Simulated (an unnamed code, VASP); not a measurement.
One calculation of BN, two programs

POSCAR

```
BN
1.0
    2.5439665232      0.0000000000      0.0095398745
   -1.2719832616      2.2031396355     -0.0047699372
    0.0157790435      0.0000000000      4.2077449317
B N
2 2
Direct
    0.6666666667      0.3333333333      0.9997995909
    0.3333333333      0.6666666667      0.4997995909
    0.6666666667      0.3333333333      0.6252004091
    0.3333333333      0.6666666667      0.1252004091
```

Contents of INCAR.step1:

```
PREC = Accurate ; ENCUT = 1460
ISMEAR = 0 ; SIGMA = 0.05
LREAL = False ; LASPH = True
NELM = 120 ; NBANDS = 16
GGA = PE ; ALGO = Normal
EDIFF = 1E-5 ; LWAVE = True
LCHARG = False ; GGA_COMPAT = False
```

The input INCAR.step2:

```
PREC = Accurate ; ENCUT = 1460
EDIFF = 1E-6 ; ISMEAR = 0
SIGMA = 0.05 ; LREAL = False
LASPH = True ; NELM = 120
ALGO = Normal ; ISIF = 2
LWAVE = False ; LCHARG = False
METAGGA = R2SCAN ; LMIXTAU = True
NBANDS = 16 ; ISTART = 1
GGA_COMPAT = False
```

KPOINTS

```
regular mesh
0
Gamma
  12 12 6
```

Input for the unnamed code:

```yaml
crystal:
  lattice:
    - [2.5439665232, 0.0, 0.0095398745]
    - [-1.2719832616, 2.2031396355, -0.0047699372]
    - [0.0157790435, 0.0, 4.2077449317]
  atoms:
    - { symbol: B, position: [0.6666666667, 0.3333333333, 0.9997995909] }
    - { symbol: B, position: [0.3333333333, 0.6666666667, 0.4997995909] }
    - { symbol: "N", position: [0.6666666667, 0.3333333333, 0.6252004091] }
    - { symbol: "N", position: [0.3333333333, 0.6666666667, 0.1252004091] }
basis:
  ecutwfc: 500
kpoints:
  mp_grid: { grid: [12, 12, 6] }
hamiltonian:
  xc: r2scan
scf:
  occupations: { method: gaussian, width: 0.05 }
output:
  forces: true
  stress: true
  eigenvalues: true
```

Change from the starting cell: strain +0.0075 x Voigt [0, 0, 0, 0, 1, 0], atoms carried along.

Alike in both runs: task single point; functional r2SCAN; k mesh 12 × 12 × 6; occupations gaussian, width 0.05 eV; no spin polarisation.

|  | VASP | unnamed code |
| --- | --- | --- |
| version | VASP 6.6.1 | unnamed code |
| potentials or method | VASP PAW PBE potentials, release 64 (B_h, N_h) | scalar-relativistic, plane waves, PAW |
| plane-wave cutoff (eV) | 1460 | 500 |
| valence electrons in the cell | 16 | 16 |

```tsv
	VASP	unnamed code	unnamed code less VASP
gap on the k mesh at the Fermi level (eV)	5.73	5.75	+0.016
least direct gap on the mesh (eV)	9.00	9.01	+0.009
pressure (GPa)	-0.4	0.0	+0.46
traceless stress, the component that is largest in VASP (GPa)	-2.65	-2.64	+0.004
rms of the force components (eV/Å)	0.009	0.009	-0.0001
```

VASP's potentials were made for PBE, not for r2SCAN. Atom by atom the forces differ by 0.001 eV/Å (rms over components).

Time and hardware:

- unnamed code: 15 s of wall time on 1 thread of an Arm Neoverse V2, started by `dft run input.yaml --threads 1 --pin off --max-ram 2560MiB --backend cpu --events-out ev --progress --plain --runs-dir out`.

Each time is that of a single run on a shared host, so it is rough. A time includes anything else that the run computed. The unnamed code was a development build.
